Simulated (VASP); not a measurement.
# PbO (I-4m2) in VASP: single point with PBE

Aim: the single point of PbO with PBE.

Everything below comes from runs of VASP 6.6.1. Logs are shortened: lines on timing, memory, paths and dates and some standing lists are left out, and cuts for length are marked.

### Step 1. The cell of the first run

It takes space group I-4m2 (No. 119, tetragonal). The conventional cell has a = 3.958 Å, b = 3.958 Å, c = 5.534 Å, α = 90.00°, β = 90.00°, γ = 90.00°. Pb (site symmetry -4m2) has 4 O at 2.41 Å within 3.2 Å. Within 3.2 Å of O (site symmetry -4m2) lie 4 Pb at 2.41 Å.

### Step 2. Single point, PBE (uniaxial z strain -1.1%)

Input file INCAR:

```
  ALGO = Normal
  EDIFF = 1E-6
  ENCUT = 600
  GGA = PE
  GGA_COMPAT = F
  ISIF = 2
  ISMEAR = -1
  LASPH = T
  LCHARG = T
  LELF = T
  LREAL = F
  LVHAR = T
  LWAVE = F
  NBANDS = 17
  NELM = 120
  PREC = Accurate
  SIGMA = 0.02
```

Input file KPOINTS:

```
k-points
0
Gamma
  8 8 8
```

Input file POSCAR:

```
PbO
1.0
    0.0000000000      2.7987768033      2.7671506254
    2.7987768033      0.0000000000      2.7671506254
    2.7987768033      2.7987768033      0.0000000000
Pb O
1 1
Direct
    0.0000000000      0.0000000000      0.0000000000
    0.2500000000      0.2500000000      0.2500000000
```

Potentials or basis: VASP PAW PBE potentials, release 64 (Pb_d, O).

Command:

```console
$ cat potpaw_PBE.64/Pb_d/POTCAR potpaw_PBE.64/O/POTCAR > POTCAR
$ mpirun -np 1 vasp_std > vasp.out
```

OUTCAR:

```text
EDIFF = 1E-6
   ENCUT = 600
   GGA = PE
   ISIF = 2
   ISMEAR = -1
   LASPH = T
   LREAL = F
   NELM = 120
   PREC = Accurate

 ion  position               nearest neighbor table
   1  0.000  0.000  0.000-   2 2.41   2 2.41   2 2.41   2 2.41
   2  0.250  0.250  0.250-   1 2.41   1 2.41   1 2.41   1 2.41

  LATTYP: Found a body centered tetragonal cell.
 ALAT       =     3.9580681133
 C/A-ratio  =     1.3982329491

  Lattice vectors:

 A1 = (   0.0000000000,  -2.7987768033,  -2.7671506254)
 A2 = (   0.0000000000,   2.7987768033,  -2.7671506254)
 A3 = (   2.7987768033,   0.0000000000,   2.7671506254)

Analysis of symmetry for initial positions (statically):
=====================================================================
 Subroutine PRICEL returns:
 Original cell was already a primitive cell.

 Routine SETGRP: Setting up the symmetry group for a
 body centered tetragonal supercell.

 Subroutine GETGRP returns: Found  8 space group operations
 (whereof  8 operations were pure point group operations)
 out of a pool of 16 trial point group operations.

The static configuration has the point symmetry D_2d.

Analysis of symmetry for dynamics (positions and initial velocities):
=====================================================================
 Subroutine PRICEL returns:
 Original cell was already a primitive cell.

 Routine SETGRP: Setting up the symmetry group for a
 body centered tetragonal supercell.

 Subroutine GETGRP returns: Found  8 space group operations
 (whereof  8 operations were pure point group operations)
 out of a pool of 16 trial point group operations.

The dynamic configuration has the point symmetry D_2d.

 Subroutine INISYM returns: Found  8 space group operations
 (whereof  8 operations are pure point group operations),
 and found     1 'primitive' translations

----------------------------------------------------------------------------------------

                                     Primitive cell

  volume of cell :      43.3510

  direct lattice vectors                    reciprocal lattice vectors
     0.000000000  2.798776803  2.767150625    -0.178649473  0.178649473  0.180691284
[... 78 lines left out ...]
   ISTART =      0    job   : 0-new  1-cont  2-samecut
   ICHARG =      2    charge: 1-file 2-atom 10-const
   ISPIN  =      1    spin polarized calculation?
   LNONCOLLINEAR =      F non collinear calculations
   LSORBIT =      F    spin-orbit coupling
   LASPH  =      T    aspherical Exc in radial PAW
   ENCUT  =  600.0 eV  44.10 Ry    6.64 a.u.   7.86  7.86  7.91*2*pi/ulx,y,z
   NELM   =    120;   NELMIN=  2; NELMDL= -5     # of ELM steps
   EDIFF  = 0.1E-05   stopping-criterion for ELM
   LREAL  =      F    real-space projection
   EDIFFG = 0.1E-04   stopping-criterion for IOM
   NSW    =      0    number of steps for IOM
   IBRION =     -1    ionic relax: 0-MD 1-quasi-New 2-CG
   NFREE  =      0    steps in history (QN), initial steepest desc. (CG)
   ISIF   =      2    stress and relaxation
   ISYM   =      2    0-nonsym 1-usesym 2-fastsym
   POTIM  = 0.5000    time-step for ionic-motion
   TEBEG  =    0.0;   TEEND  =   0.0 temperature during run
   PSTRESS=    0.0 pullay stress
   NELECT =      20.0000    total number of electrons
   NUPDOWN=      -1.0000    fix difference up-down
   EMIN   =  10.00;   EMAX   =-10.00  energy-range for DOS
   EFERMI =   0.00;   METHOD = LEGACY
   ISMEAR =    -1;   SIGMA  =   0.02  broadening in eV -4-tet -1-fermi 0-gaus
   EFERMI_NEDOS =   21; number of points for ismear=-14 and -15
   IALGO  =     38    algorithm
   IMIX   =      4    mixing-type and parameters
     AMIX     =   0.40;   BMIX     =  1.00
     AMIX_MAG =   1.60;   BMIX_MAG =  1.00
  volume/ion in A,a.u.               =      21.68       146.27
  Fermi-wavevector in a.u.,A,eV,Ry     =   1.264984  2.390473 21.771834  1.600185
  Thomas-Fermi vector in A             =   2.398261
   LORBIT       =      0    0 simple, 1 ext, 2 COOP (PROOUT), +10 PAW based schemes
   GGA     = PE    functional components
   LHFCALC =     F    Hartree Fock is set to
   AEXX    =    0.0000 exact exchange contribution
   IVDW    =     0    specifies the selected vdW correction
   LEPSILON=     F    determine dielectric tensor
   LRPA    =     F    only Hartree local field effects (RPA)
 non-spin polarized calculation
  energy-cutoff  :      600.00
  volume of cell :       43.35
 maximum number of plane-waves:      1458
   NGX = 15   NGY = 15   NGZ = 15

 number of electron      20.0000002 magnetization

 Free energy of the ion-electron system (eV)
  ---------------------------------------------------
  ext. energy  EPLUGINS =         0.00000000
  ---------------------------------------------------
  free energy    TOTEN  =       -10.33531452 eV

  energy without entropy =      -10.33531416  energy(sigma->0) =      -10.33531434

 E-fermi :   5.0378     XC(G=0):  -9.3881

 val. band max:        4.8405727110   @ k =  -0.2500   0.2500   0.5000
 cond. band min:       5.2253313886   @ k =   0.5000   0.5000   0.0000
 fundamental gap:      0.3847586776
 Fermi energy:         5.0378235528

 k-point     1 :       0.0000    0.0000    0.0000
  band No.  band energies     occupation
      1     -12.9416      2.00000
      2     -11.5952      2.00000
      3     -11.5952      2.00000
      4     -11.5859      2.00000
      5     -11.4888      2.00000
      6     -11.4884      2.00000
[... 457 lines left out ...]
      4     -11.4866      2.00000
      5     -11.4556      2.00000
      6     -11.0103      2.00000
[... 9 lines left out ...]
     16      17.5006      0.00000
     17      18.6584      0.00000

 [... further k-points ...]

------------------------ aborting loop because EDIFF is reached ----------------------------------------

  FORCE on cell =-STRESS in cart. coord.  units (eV):
  Direction    XX          YY          ZZ          XY          YZ          ZX
  --------------------------------------------------------------------------------------
  -------------------------------------------------------------------------------------
  Total        0.8567392      0.8567392      0.8718577      0.0000000      0.0000000     -0.0000000
  in kB       31.6635697     31.6635697     32.2223245      0.0000000      0.0000000     -0.0000000
  external PRESSURE =      31.8498213 kB  Pullay stress =       0.0000000 kB

 VOLUME and BASIS-vectors are now :
 -----------------------------------------------------------------------------
  energy-cutoff  :      600.00
  volume of cell :       43.35
      direct lattice vectors                 reciprocal lattice vectors
     0.000000000  2.798776803  2.767150625    -0.178649473  0.178649473  0.180691284
     2.798776803  0.000000000  2.767150625     0.178649473 -0.178649473  0.180691284
     2.798776803  2.798776803  0.000000000     0.178649473  0.178649473 -0.180691284

 POSITION                                       TOTAL-FORCE (eV/Angst)
 -----------------------------------------------------------------------------------
      0.00000      0.00000      0.00000         0.000000      0.000000      0.000000
      1.39939      1.39939      1.38358        -0.000000     -0.000000     -0.000000
 -----------------------------------------------------------------------------------
    total drift:                                0.000000      0.000000      0.000000

  FREE ENERGIE OF THE ION-ELECTRON SYSTEM (eV)
  ---------------------------------------------------
  free  energy   TOTEN  =       -10.3353145182 eV

  energy  without entropy=      -10.3353141611  energy(sigma->0) =      -10.33531434
```

OSZICAR:

```text
N       E                     dE             d eps       ncg     rms          rms(c)
DAV:   1     0.186478168839E+03    0.18648E+03   -0.11013E+04  2006   0.146E+03
DAV:   2     0.378059063668E+01   -0.18270E+03   -0.17374E+03  2111   0.367E+02
DAV:   3    -0.124854868581E+02   -0.16266E+02   -0.16140E+02  2451   0.114E+02
DAV:   4    -0.128548415325E+02   -0.36935E+00   -0.36907E+00  2463   0.185E+01
DAV:   5    -0.128659437012E+02   -0.11102E-01   -0.11101E-01  2802   0.324E+00    0.908E+00
DAV:   6    -0.106369723583E+02    0.22290E+01   -0.16393E+01  3042   0.305E+01    0.517E+00
DAV:   7    -0.103593925628E+02    0.27758E+00   -0.23215E+00  2446   0.122E+01    0.158E+00
DAV:   8    -0.104390468263E+02   -0.79654E-01   -0.74642E-01  2049   0.803E+00    0.216E+00
DAV:   9    -0.103349731983E+02    0.10407E+00   -0.16495E-01  2128   0.432E+00    0.342E-01
DAV:  10    -0.103352018465E+02   -0.22865E-03   -0.92774E-03  2344   0.734E-01    0.917E-02
DAV:  11    -0.103353179931E+02   -0.11615E-03   -0.44474E-04  2269   0.181E-01    0.418E-02
DAV:  12    -0.103353147659E+02    0.32272E-05   -0.22760E-04  2642   0.111E-01    0.184E-02
DAV:  13    -0.103353141618E+02    0.60411E-06   -0.45798E-05  2247   0.697E-02    0.476E-03
DAV:  14    -0.103353145182E+02   -0.35647E-06   -0.64310E-06  2317   0.298E-02
   1 F= -.10335315E+02 E0= -.10335314E+02  d E =-.357122E-06
```

stdout:

```text
POSCAR found type information on POSCAR PbO
 POSCAR found :  2 types and       2 ions
 scaLAPACK will be used
 LDA part: xc-table for (Slater+PW92), standard interpolation
 POSCAR, INCAR and KPOINTS ok, starting setup
 FFT: planning ... GRIDC
 FFT: planning ... GRID_SOFT
 FFT: planning ... GRID
 WAVECAR not read
 entering main loop
```

It took 40 s on 1 thread of Intel Xeon (Emerald Rapids), shared host; peak memory 0.21 GiB.

What came out:

- Free energy: -10.3353 eV
- Pressure: 3.2 GPa
- Band gap on the k mesh: 0.38 eV (least direct gap 0.57 eV)

Caveat: the cell differs from its parent crystal (uniaxial z strain -1.1%); the cell stands under pressure; the structure was generated, so it needn't be the stable form of PbO; spin-orbit coupling is left out, which moves the levels of the heavy elements. A k mesh can miss the band edges.
